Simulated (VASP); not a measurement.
# CdH2O2 (P-3m1) in VASP: single point with PBEsol

Aim: the single point of CdH2O2 with PBEsol.

All numbers are computed with VASP 6.6.1; they aren't measurements. Logs are shortened: lines on timing, memory, paths and dates and some standing lists are left out, and cuts for length are marked.

**1. The cell of the first run**

It takes space group P-3m1 (No. 164, trigonal). The conventional cell has a = 3.463 Å, b = 3.463 Å, c = 4.504 Å, α = 90.00°, β = 90.00°, γ = 120.00°. Cd (site symmetry -3m) has 6 O at 2.27 Å and 6 H at 2.84 Å within 3.0 Å. Within 1.3 Å of H (site symmetry 3m) lie 1 O at 0.94 Å. O (site symmetry 3m) has 1 H at 0.94 Å within 1.3 Å.

**2. Single point, PBEsol (strain -0.015 along x and y, -0.030 along z)**

The input, INCAR:

```
PREC = Accurate ; ENCUT = 700
EDIFF = 1E-6 ; ISMEAR = 0
SIGMA = 0.05 ; LREAL = False
LASPH = True ; NELM = 120
ALGO = Normal ; ISIF = 2
LWAVE = False ; LCHARG = False
GGA = PS ; NBANDS = 25
GGA_COMPAT = False
```

The input, KPOINTS:

```
Automatic mesh
0
Gamma
  9 9 6
```

The input, POSCAR:

```
CdH2O2
1.0
    3.4627930753      0.0000000000      0.0000000000
   -1.7313965376      2.9988667712      0.0000000000
    0.0000000000      0.0000000000      4.5036899113
Cd H O
1 2 2
Direct
    0.0000000000      0.0000000000      0.0000000000
    0.6666666667      0.3333333333      0.5509607200
    0.3333333333      0.6666666667      0.4490392800
    0.6666666667      0.3333333333      0.7593720000
    0.3333333333      0.6666666667      0.2406280000
```

Potentials or basis: VASP PAW PBE potentials, release 64 (Cd_sv_GW, H, O).

The run is started by

```console
cat potpaw_PBE.64/Cd_sv_GW/POTCAR potpaw_PBE.64/H/POTCAR potpaw_PBE.64/O/POTCAR > POTCAR
mpirun -np 1 vasp_std > vasp.out
```

OUTCAR:

```text
PREC = Accurate
   ENCUT = 700
   EDIFF = 1E-6
   ISMEAR = 0
   LREAL = False
   LASPH = True
   NELM = 120
   ISIF = 2
   GGA = PS

 ion  position               nearest neighbor table
   1  0.000  0.000  0.000-   4 2.27   5 2.27   5 2.27   4 2.27   4 2.27   5 2.27
   2  0.667  0.333  0.551-   4 0.94
   3  0.333  0.667  0.449-   5 0.94
   4  0.667  0.333  0.759-   2 0.94   1 2.27   1 2.27   1 2.27
   5  0.333  0.667  0.241-   3 0.94   1 2.27   1 2.27   1 2.27

  LATTYP: Found a hexagonal cell.
 ALAT       =     3.4627930753
 C/A-ratio  =     1.3005945817

  Lattice vectors:

 A1 = (   3.4627930753,   0.0000000000,   0.0000000000)
 A2 = (  -1.7313965376,   2.9988667712,   0.0000000000)
 A3 = (   0.0000000000,   0.0000000000,   4.5036899113)

Analysis of symmetry for initial positions (statically):
=====================================================================
 Subroutine PRICEL returns:
 Original cell was already a primitive cell.

 Routine SETGRP: Setting up the symmetry group for a
 hexagonal supercell.

 Subroutine GETGRP returns: Found 12 space group operations
 (whereof 12 operations were pure point group operations)
 out of a pool of 24 trial point group operations.

The static configuration has the point symmetry D_3d.

Analysis of symmetry for dynamics (positions and initial velocities):
=====================================================================
 Subroutine PRICEL returns:
 Original cell was already a primitive cell.

 Routine SETGRP: Setting up the symmetry group for a
 hexagonal supercell.

 Subroutine GETGRP returns: Found 12 space group operations
 (whereof 12 operations were pure point group operations)
 out of a pool of 24 trial point group operations.

The dynamic configuration has the point symmetry D_3d.

 Subroutine INISYM returns: Found 12 space group operations
 (whereof 12 operations are pure point group operations),
 and found     1 'primitive' translations

----------------------------------------------------------------------------------------

                                     Primitive cell

  volume of cell :      46.7684

  direct lattice vectors                    reciprocal lattice vectors
     3.462793075  0.000000000  0.000000000     0.288784221  0.166729648  0.000000000
    -1.731396538  2.998866771  0.000000000     0.000000000  0.333459295  0.000000000
     0.000000000  0.000000000  4.503689911     0.000000000  0.000000000  0.222040154

  length of vectors
     3.462793075  3.462793075  4.503689911     0.333459295  0.333459295  0.222040154

  position of ions in fractional coordinates (direct lattice)
     0.000000000  0.000000000  0.000000000
     0.666666667  0.333333333  0.550960720
     0.333333333  0.666666667  0.449039280
     0.666666667  0.333333333  0.759372000
     0.333333333  0.666666667  0.240628000

  ion indices of the primitive-cell ions
   primitive index   ion index
                 1           1
                 2           2
                 3           3
                 4           4
                 5           5

----------------------------------------------------------------------------------------

 KPOINTS: Automatic mesh

Automatic generation of k-mesh.
 Grid dimensions read from file:
 generate k-points for:    9    9    6

 Generating k-lattice:

  Cartesian coordinates                     Fractional coordinates (reciprocal lattice)
     0.032087136  0.018525516  0.000000000     0.111111111  0.000000000  0.000000000
     0.000000000  0.037051033  0.000000000     0.000000000  0.111111111  0.000000000
     0.000000000  0.000000000  0.037006692     0.000000000  0.000000000  0.166666667

  Length of vectors
     0.037051033  0.037051033  0.037006692

  Shift w.r.t. Gamma in fractional coordinates (k-lattice)
     0.000000000  0.000000000  0.000000000

 Subroutine IBZKPT returns following result:
 ===========================================

 Found     62 irreducible k-points:

 Following reciprocal coordinates:
            Coordinates               Weight
  0.000000  0.000000  0.000000      1.000000
  0.111111  0.000000  0.000000      6.000000
  0.222222  0.000000  0.000000      6.000000
  0.333333  0.000000  0.000000      6.000000
  0.444444  0.000000  0.000000      6.000000
  0.111111  0.111111  0.000000      6.000000
[... 16 lines left out ...]
  0.222222  0.111111  0.166667     12.000000
 -0.111111  0.333333  0.166667     12.000000
 [... further k-points ...]
   k-points           NKPTS =     62   k-points in BZ     NKDIM =     62   number of bands    NBANDS=     25
   number of dos      NEDOS =    301   number of ions     NIONS =      5
   total plane-waves  NPLWV =  36000
   dimension x,y,z NGX =    30 NGY =   30 NGZ =   40
   dimension x,y,z NGXF=    60 NGYF=   60 NGZF=   80
   ions per type =               1   2   2
   NGX,Y,Z   is equivalent  to a cutoff of  14.40, 14.40, 14.77 a.u.
   NGXF,Y,Z  is equivalent  to a cutoff of  28.81, 28.81, 29.53 a.u.
 SYSTEM =  unknown system
   PREC   = accura    normal or accurate (medium, high low for compatibility)
   ISTART =      0    job   : 0-new  1-cont  2-samecut
   ICHARG =      2    charge: 1-file 2-atom 10-const
   ISPIN  =      1    spin polarized calculation?
   LNONCOLLINEAR =      F non collinear calculations
   LSORBIT =      F    spin-orbit coupling
   LASPH  =      T    aspherical Exc in radial PAW
   ENCUT  =  700.0 eV  51.45 Ry    7.17 a.u.   7.47  7.47  9.72*2*pi/ulx,y,z
   NELM   =    120;   NELMIN=  2; NELMDL= -5     # of ELM steps
   EDIFF  = 0.1E-05   stopping-criterion for ELM
   LREAL  =      F    real-space projection
   EDIFFG = 0.1E-04   stopping-criterion for IOM
   NSW    =      0    number of steps for IOM
   IBRION =     -1    ionic relax: 0-MD 1-quasi-New 2-CG
   NFREE  =      0    steps in history (QN), initial steepest desc. (CG)
   ISIF   =      2    stress and relaxation
   ISYM   =      2    0-nonsym 1-usesym 2-fastsym
   POTIM  = 0.5000    time-step for ionic-motion
   TEBEG  =    0.0;   TEEND  =   0.0 temperature during run
   PSTRESS=    0.0 pullay stress
   NELECT =      34.0000    total number of electrons
   NUPDOWN=      -1.0000    fix difference up-down
   EMIN   =  10.00;   EMAX   =-10.00  energy-range for DOS
   EFERMI =   0.00;   METHOD = LEGACY
   ISMEAR =     0;   SIGMA  =   0.05  broadening in eV -4-tet -1-fermi 0-gaus
   EFERMI_NEDOS =   21; number of points for ismear=-14 and -15
   IALGO  =     38    algorithm
   IMIX   =      4    mixing-type and parameters
     AMIX     =   0.40;   BMIX     =  1.00
     AMIX_MAG =   1.60;   BMIX_MAG =  1.00
  volume/ion in A,a.u.               =       9.35        63.12
  Fermi-wavevector in a.u.,A,eV,Ry     =   1.472031  2.781736 29.482144  2.166876
  Thomas-Fermi vector in A             =   2.587095
   LORBIT       =      0    0 simple, 1 ext, 2 COOP (PROOUT), +10 PAW based schemes
   GGA     = PS    functional components
   LHFCALC =     F    Hartree Fock is set to
   AEXX    =    0.0000 exact exchange contribution
   IVDW    =     0    specifies the selected vdW correction
   LEPSILON=     F    determine dielectric tensor
   LRPA    =     F    only Hartree local field effects (RPA)
 non-spin polarized calculation
 Gauss-broadening in eV      SIGMA  =   0.05
  energy-cutoff  :      700.00
  volume of cell :       46.77
 maximum number of plane-waves:      2000
 NGX is ok and might be reduce to    30

 number of electron      33.9999996 magnetization

 Free energy of the ion-electron system (eV)
  ---------------------------------------------------
  ext. energy  EPLUGINS =         0.00000000
  ---------------------------------------------------
  free energy    TOTEN  =       -23.50284118 eV

  energy without entropy =      -23.50284118  energy(sigma->0) =      -23.50284118

 E-fermi :   2.2579     XC(G=0): -10.6444

 val. band max:        1.9767869227   @ k =   0.4444   0.0000   0.0000
 cond. band min:       3.7715445803   @ k =   0.0000   0.0000   0.0000
 fundamental gap:      1.7947576575
 Fermi energy:         2.2579312370

 k-point     1 :       0.0000    0.0000    0.0000
  band No.  band energies     occupation
      1     -97.5622      2.00000
      2     -58.7282      2.00000
      3     -58.6642      2.00000
      4     -58.6642      2.00000
      5     -17.0237      2.00000
      6     -15.8418      2.00000
[... 17 lines left out ...]
     24      17.4852      0.00000
     25      19.4717      0.00000

 k-point     2 :       0.1111    0.0000    0.0000
  band No.  band energies     occupation
      1     -97.5622      2.00000
      2     -58.7281      2.00000
      3     -58.6651      2.00000
      4     -58.6644      2.00000
      5     -16.9697      2.00000
      6     -15.8656      2.00000
[... 17 lines left out ...]
     24      17.7644      0.00000
     25      19.0481      0.00000

 k-point     3 :       0.2222    0.0000    0.0000
  band No.  band energies     occupation
      1     -97.5621      2.00000
      2     -58.7278      2.00000
      3     -58.6674      2.00000
      4     -58.6650      2.00000
      5     -16.8233      2.00000
      6     -15.9330      2.00000
[... 17 lines left out ...]
     24      16.8092      0.00000
     25      17.8363      0.00000

 k-point     4 :       0.3333    0.0000    0.0000
  band No.  band energies     occupation
      1     -97.5620      2.00000
      2     -58.7275      2.00000
      3     -58.6700      2.00000
      4     -58.6657      2.00000
      5     -16.6268      2.00000
      6     -16.0344      2.00000
[... 17 lines left out ...]
     24      15.9775      0.00000
     25      17.0583      0.00000
[... 477 lines left out ...]
 k-point    22 :       0.1111    0.1111    0.1667
  band No.  band energies     occupation
      1     -97.5621      2.00000
      2     -58.7279      2.00000
      3     -58.6666      2.00000
      4     -58.6649      2.00000
      5     -16.8172      2.00000
      6     -15.9708      2.00000
[... 17 lines left out ...]
     24      17.2434      0.00000
     25      18.4757      0.00000

 k-point    23 :       0.2222    0.1111    0.1667
  band No.  band energies     occupation
      1     -97.5620      2.00000
      2     -58.7276      2.00000
      3     -58.6688      2.00000
      4     -58.6657      2.00000
      5     -16.6534      2.00000
      6     -16.0414      2.00000
[... 17 lines left out ...]
     24      15.6559      0.00000
     25      17.7346      0.00000

 k-point    24 :      -0.1111    0.3333    0.1667
  band No.  band energies     occupation
      1     -97.5620      2.00000
      2     -58.7276      2.00000
      3     -58.6688      2.00000
      4     -58.6657      2.00000
      5     -16.6683      2.00000
      6     -16.0221      2.00000
[... 17 lines left out ...]
     24      16.3913      0.00000
     25      17.6988      0.00000

 [... further k-points ...]

------------------------ aborting loop because EDIFF is reached ----------------------------------------

  FORCE on cell =-STRESS in cart. coord.  units (eV):
  Direction    XX          YY          ZZ          XY          YZ          ZX
  --------------------------------------------------------------------------------------
  -------------------------------------------------------------------------------------
  Total        1.0718981      1.0718981      4.9587425      0.0000000      0.0000000     -0.0000000
  in kB       36.7207810     36.7207810    169.8751861      0.0000000      0.0000000     -0.0000000
  external PRESSURE =      81.1055827 kB  Pullay stress =       0.0000000 kB

 VOLUME and BASIS-vectors are now :
 -----------------------------------------------------------------------------
  energy-cutoff  :      700.00
  volume of cell :       46.77
      direct lattice vectors                 reciprocal lattice vectors
     3.462793075  0.000000000  0.000000000     0.288784221  0.166729648  0.000000000
    -1.731396538  2.998866771  0.000000000     0.000000000  0.333459295  0.000000000
     0.000000000  0.000000000  4.503689911     0.000000000  0.000000000  0.222040154

 POSITION                                       TOTAL-FORCE (eV/Angst)
 -----------------------------------------------------------------------------------
      0.00000      0.00000      0.00000         0.000000      0.000000      0.000000
      1.73140      0.99962      2.48136         0.000000     -0.000000     -2.230980
     -0.00000      1.99924      2.02233         0.000000      0.000000      2.230980
      1.73140      0.99962      3.41998        -0.000000      0.000000      1.964296
     -0.00000      1.99924      1.08371         0.000000      0.000000     -1.964296
 -----------------------------------------------------------------------------------
    total drift:                                0.000000     -0.000000     -0.000000

  FREE ENERGIE OF THE ION-ELECTRON SYSTEM (eV)
  ---------------------------------------------------
  free  energy   TOTEN  =       -23.5028411847 eV

  energy  without entropy=      -23.5028411847  energy(sigma->0) =      -23.50284118
```

Run time: 56 s. Hardware: 1 thread of Intel Xeon 6975P-C (Granite Rapids), shared host; peak memory 0.27 GiB.

Results:

```yaml
Free_energy: -23.5028 eV
Pressure: 8.1 GPa
Largest_force: 2.231 eV/Å
Band_gap_on_the_k_mesh: 1.79 eV (least direct gap 2.17 eV)
```

Forces on the atoms (eV/Å):
```
Cd   0.000  0.000  0.000
H    0.000  0.000 -2.231
H    0.000  0.000  2.231
O    0.000  0.000  1.964
O    0.000  0.000 -1.964
```

Levels at points of the mesh, in eV from the valence-band top:
```csv
k point,band 15,band 16,band 17,band 18,band 19,band 20
"(0.00, 0.00, 0.00)",-1.25,-0.37,-0.37,1.79,6.09,10.63
"(0.00, 0.00, 0.50)",-1.53,-0.05,-0.05,4.29,4.69,11.49
```

Caveat: the cell differs from its parent crystal (strain -0.015 along x and y, -0.030 along z); the stress differs along the axes, from 4 to 17 GPa; the PAW data sets were made with another functional, which shifts forces and pressure a little. A k mesh can miss the band edges.
